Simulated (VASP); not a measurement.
Set up this calculation in VASP 6.6.1, as the native input.

```
Task                   : relaxation of cell and atoms
Functional             : PBEsol
Potentials or basis    : VASP PAW PBE potentials, release 64 (Be)
Cutoff                 : 600 eV
k mesh                 : 24 × 24 × 14
Occupations            : fermi-dirac, width 0.1 eV
Spin                   : no spin polarisation
Target pressure        : 94.7 GPa
Dipole correction      : no
Further INCAR settings : ALGO = Normal; EDIFF = 1e-07; IBRION = 2; EDIFFG = -0.002; NSW = 80; ISIF = 3
```

The structure of Be lies in POSCAR:

```
Be
1.0
    1.9685479459      0.0000000000      0.0000000000
   -0.9842739729      1.7048125297      0.0000000000
    0.0000000000      0.0000000000      3.1389202996
Be
2
Direct
    0.3333333333      0.6666666667      0.2500000000
    0.6666666667      0.3333333333      0.7500000000
```

These files were run (other wordings do the same):

INCAR

```
SYSTEM = Be
  PREC = Accurate
  ENCUT = 600
  EDIFF = 1E-7
  ISMEAR = -1
  SIGMA = 0.1
  LREAL = .False.
  LASPH = .True.
  NELM = 60
  ALGO = Normal
  ISIF = 3
  LWAVE = .False.
  LCHARG = .False.
  GGA = PS
  IBRION = 2
  NSW = 80
  EDIFFG = -0.002
  PSTRESS = 947.0
```

KPOINTS

```
Automatic mesh
0
Gamma
  24 24 14
  0 0 0
```

Potentials or basis: VASP PAW PBE potentials, release 64 (Be).

The run is started by

```sh
$ cat potpaw_PBE.64/Be/POTCAR > POTCAR
$ mpirun -np 1 vasp_std > vasp.out
```

Results of the run:

| Quantity | Value |
| --- | --- |
| Relaxed volume | 5.28 Å³/atom |
| Relaxed cell | a = 1.968 Å, b = 1.968 Å, c = 3.148 Å, α = 90.00°, β = 90.00°, γ = 120.00° |
| Space group after relaxing (to 0.1 Å) | P6_3/mmc (No. 194) |
| Energy change on relaxing (the run minimises the enthalpy) | -8.7 meV/atom |
| Ionic steps | 6 |
| Pressure after relaxing | 94.7 GPa |
| Band gap on the k mesh | zero (bands 2 and 3 overlap by 2.57 eV) |

Caveat: the cell is relaxed towards a set pressure, so the run minimises the enthalpy, not the energy; the PAW data sets were made with another functional, which shifts forces and pressure a little.

It took 81 s on 1 thread of Oxide Virtual Turin-like Processor, with other jobs on the host, peak memory 0.11 GiB.
